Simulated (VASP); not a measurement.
# Te2Mo in VASP: single point with PBEsol+D4

Aim: the single point of Te2Mo with PBEsol+D4.

Everything below comes from runs of VASP 6.6.1. Logs are shortened: lines on timing, memory, paths and dates and some standing lists are left out, and cuts for length are marked.

## Step 1: The cell of the first run

The cell holds a sheet with vacuum, 3 atoms: a = 3.462 Å, b = 3.462 Å, c = 31.040 Å, α = 90.00°, β = 90.00°, γ = 120.00°.

## Step 2: Single point, PBEsol+D4

File INCAR:

```
PREC = Accurate
ENCUT = 400
EDIFF = 1E-6
ISMEAR = 0
SIGMA = 0.03
LREAL = False
LASPH = True
NELM = 120
ALGO = Normal
ISIF = 2
LWAVE = False
LCHARG = False
LDIPOL = True
IDIPOL = 3
DIPOL = 0.5 0.5 0.284
GGA = PS
IVDW = 13
NBANDS = 20
GGA_COMPAT = False
NELMDL = -8
```

File KPOINTS:

```
Automatic mesh
0
Gamma
  12 12 1
```

File POSCAR:

```
Te2Mo
1.0
    3.4622448037      0.0000000000      0.0000000000
   -1.7311224018      2.9983919541      0.0000000000
    0.0000000000      0.0000000000     31.0400000020
Te Mo
2 1
Direct
    0.6666666667      0.3333333333      0.2255042567
    0.6666666667      0.3333333333      0.3421503824
    0.3333333333      0.6666666667      0.2838273196
```

Potentials or basis: VASP PAW PBE potentials, release 64 (Te, Mo_sv).

Command:

```
> cat potpaw_PBE.64/Te/POTCAR potpaw_PBE.64/Mo_sv/POTCAR > POTCAR
> mpirun -np 1 vasp_std > vasp.out
```

OUTCAR:

```text
PREC = Accurate
   ENCUT = 400
   EDIFF = 1E-6
   ISMEAR = 0
   LREAL = False
   LASPH = True
   NELM = 120
   ISIF = 2
   GGA = PS
   IVDW = 13
   NELMDL = -8

 ion  position               nearest neighbor table
   1  0.667  0.333  0.226-   3 2.70   3 2.70   3 2.70   2 3.62
   2  0.667  0.333  0.342-   3 2.70   3 2.70   3 2.70   1 3.62
   3  0.333  0.667  0.284-   2 2.70   2 2.70   2 2.70   1 2.70   1 2.70   1 2.70

  LATTYP: Found a hexagonal cell.
 ALAT       =     3.4622448037
 C/A-ratio  =     8.9652817065

  Lattice vectors:

 A1 = (   3.4622448037,   0.0000000000,   0.0000000000)
 A2 = (  -1.7311224018,   2.9983919541,   0.0000000000)
 A3 = (   0.0000000000,   0.0000000000,  31.0400000020)

Analysis of symmetry for initial positions (statically):
=====================================================================
 Subroutine PRICEL returns:
 Original cell was already a primitive cell.

 Routine SETGRP: Setting up the symmetry group for a
 hexagonal supercell.

 Subroutine GETGRP returns: Found 12 space group operations
 (whereof  6 operations were pure point group operations)
 out of a pool of 24 trial point group operations.

The static configuration has the point symmetry C_3v.
 The point group associated with its full space group is D_3h.

Analysis of symmetry for dynamics (positions and initial velocities):
=====================================================================
 Subroutine PRICEL returns:
 Original cell was already a primitive cell.

 Routine SETGRP: Setting up the symmetry group for a
 hexagonal supercell.

 Subroutine GETGRP returns: Found 12 space group operations
 (whereof  6 operations were pure point group operations)
 out of a pool of 24 trial point group operations.

The dynamic configuration has the point symmetry C_3v.
 The point group associated with its full space group is D_3h.

 Subroutine INISYM returns: Found 12 space group operations
 (whereof  6 operations are pure point group operations),
 and found     1 'primitive' translations

----------------------------------------------------------------------------------------

                                     Primitive cell

  volume of cell :     322.2314

  direct lattice vectors                    reciprocal lattice vectors
     3.462244804  0.000000000  0.000000000     0.288829952  0.166756050  0.000000000
    -1.731122402  2.998391954  0.000000000     0.000000000  0.333512101  0.000000000
     0.000000000  0.000000000 31.040000002     0.000000000  0.000000000  0.032216495

[... 85 lines left out ...]
   ISIF   =      2    stress and relaxation
   ISYM   =      2    0-nonsym 1-usesym 2-fastsym
   POTIM  = 0.5000    time-step for ionic-motion
   TEBEG  =    0.0;   TEEND  =   0.0 temperature during run
   PSTRESS=    0.0 pullay stress
   NELECT =      26.0000    total number of electrons
   NUPDOWN=      -1.0000    fix difference up-down
   EMIN   =  10.00;   EMAX   =-10.00  energy-range for DOS
   EFERMI =   0.00;   METHOD = LEGACY
   ISMEAR =     0;   SIGMA  =   0.03  broadening in eV -4-tet -1-fermi 0-gaus
   EFERMI_NEDOS =   21; number of points for ismear=-14 and -15
   IALGO  =     38    algorithm
   IMIX   =      4    mixing-type and parameters
     AMIX     =   0.40;   BMIX     =  1.00
     AMIX_MAG =   1.60;   BMIX_MAG =  1.00
  volume/ion in A,a.u.               =     107.41       724.84
  Fermi-wavevector in a.u.,A,eV,Ry     =   0.707419  1.336828  6.808920  0.500441
  Thomas-Fermi vector in A             =   1.793462
   LORBIT       =      0    0 simple, 1 ext, 2 COOP (PROOUT), +10 PAW based schemes
   GGA     = PS    functional components
   LHFCALC =     F    Hartree Fock is set to
   AEXX    =    0.0000 exact exchange contribution
   IVDW    =    13    specifies the selected vdW correction
   LEPSILON=     F    determine dielectric tensor
   LRPA    =     F    only Hartree local field effects (RPA)
 non-spin polarized calculation
 Gauss-broadening in eV      SIGMA  =   0.03
  energy-cutoff  :      400.00
  volume of cell :      322.23
 maximum number of plane-waves:      5891
 NGX is ok and might be reduce to    24

 dipolmoment           0.000000      0.000000     -0.000005 electrons x Angstroem

 number of electron      26.0000002 magnetization

 dipolmoment           0.000000      0.000000      0.000003 electrons x Angstroem

 Free energy of the ion-electron system (eV)
  ---------------------------------------------------
  ext. energy  EPLUGINS =         0.00000000
  ---------------------------------------------------
  free energy    TOTEN  =       -19.60751257 eV

  energy without entropy =      -19.60751257  energy(sigma->0) =      -19.60751257

 E-fermi :  -1.6205     XC(G=0):  -2.7953

 val. band max:       -1.9441041898   @ k =   0.3333   0.3333   0.0000
 cond. band min:      -0.6704369590   @ k =   0.3333   0.3333   0.0000
 fundamental gap:      1.2736672308
 Fermi energy:        -1.6205338606

 k-point     1 :       0.0000    0.0000    0.0000
  band No.  band energies     occupation
      1     -62.4459      2.00000
      2     -36.6832      2.00000
      3     -36.5021      2.00000
      4     -36.5021      2.00000
      5     -14.8252      2.00000
      6     -13.8603      2.00000
[... 426 lines left out ...]
     19       3.2777      0.00000
     20       5.4048      0.00000

------------------------ aborting loop because EDIFF is reached ----------------------------------------

 vacuum level on the upper side and lower side of the slab       (xc-potential included)        -0.007        -0.008

  DFT-D4 for vdW energy calculation

  Edisp (eV):   -0.68721

  FORCE on cell =-STRESS in cart. coord.  units (eV):
  Direction    XX          YY          ZZ          XY          YZ          ZX
  --------------------------------------------------------------------------------------
  -------------------------------------------------------------------------------------
  Total      -0.03610    -0.03610     0.01393    -0.00000     0.00000     0.00000
  in kB      -0.17949    -0.17949     0.06929    -0.00000     0.00000     0.00000
  external pressure =       -0.10 kB  Pullay stress =        0.00 kB

 VOLUME and BASIS-vectors are now :
 -----------------------------------------------------------------------------
  energy-cutoff  :      400.00
  volume of cell :      322.23
      direct lattice vectors                 reciprocal lattice vectors
     3.462244804  0.000000000  0.000000000     0.288829952  0.166756050  0.000000000
    -1.731122402  2.998391954  0.000000000     0.000000000  0.333512101  0.000000000
     0.000000000  0.000000000 31.040000002     0.000000000  0.000000000  0.032216495

 POSITION                                       TOTAL-FORCE (eV/Angst)
 -----------------------------------------------------------------------------------
      1.73112      0.99946      6.99965         0.000000      0.000000     -0.029198
      1.73112      0.99946     10.62035        -0.000000      0.000000      0.029198
     -0.00000      1.99893      8.81000         0.000000     -0.000000      0.000000
 -----------------------------------------------------------------------------------
    total drift:                                0.000001     -0.000000     -0.000013

  FREE ENERGIE OF THE ION-ELECTRON SYSTEM (eV)
  ---------------------------------------------------
  free  energy   TOTEN  =       -20.2947204378 eV

  energy  without entropy=      -20.2947204378  energy(sigma->0) =      -20.29472044

 vacuum level on the upper side and lower side of the slab         2.963         2.963
```

OSZICAR:

```text
N       E                     dE             d eps       ncg     rms          rms(c)
DAV:   1     0.116696528516E+03    0.11670E+03   -0.11061E+04  1064   0.769E+02
DAV:   2    -0.112947908344E+02   -0.12799E+03   -0.12503E+03  1080   0.176E+02
DAV:   3    -0.201859839139E+02   -0.88912E+01   -0.88172E+01  1076   0.413E+01
[... 17 lines left out ...]
DAV:  21    -0.196074832494E+02   -0.25612E-04   -0.54439E-07   796   0.299E-03    0.258E-03
DAV:  22    -0.196075029247E+02   -0.19675E-04   -0.50589E-07   764   0.207E-03    0.156E-03
DAV:  23    -0.196075080875E+02   -0.51628E-05   -0.14253E-07   664   0.204E-03    0.120E-03
DAV:  24    -0.196075115802E+02   -0.34927E-05   -0.67130E-08   668   0.784E-04    0.577E-04
DAV:  25    -0.196075125659E+02   -0.98575E-06   -0.12222E-08   584   0.440E-04
   1 F= -.20294720E+02 E0= -.20294720E+02  d E =-.706921E-54
```

Run time: 2.7 min. Hardware: 1 thread of Intel Xeon 8481C, shared host; peak memory 0.37 GiB.

What came out:

```yaml
Free_energy: -20.2947 eV
Largest_force: 0.029 eV/Å
Band_gap_on_the_k_mesh: 1.27 eV
Dispersion_energy_per_atom: -0.229 eV
```

Forces in eV/Å, atoms in the order of the input:
```
Te   0.000  0.000 -0.029
Te   0.000  0.000  0.029
Mo   0.000  0.000  0.000
```

Caveat: the PAW data sets were made with another functional, which shifts forces and pressure a little; spin-orbit coupling is left out, which moves the levels of the heavy elements.
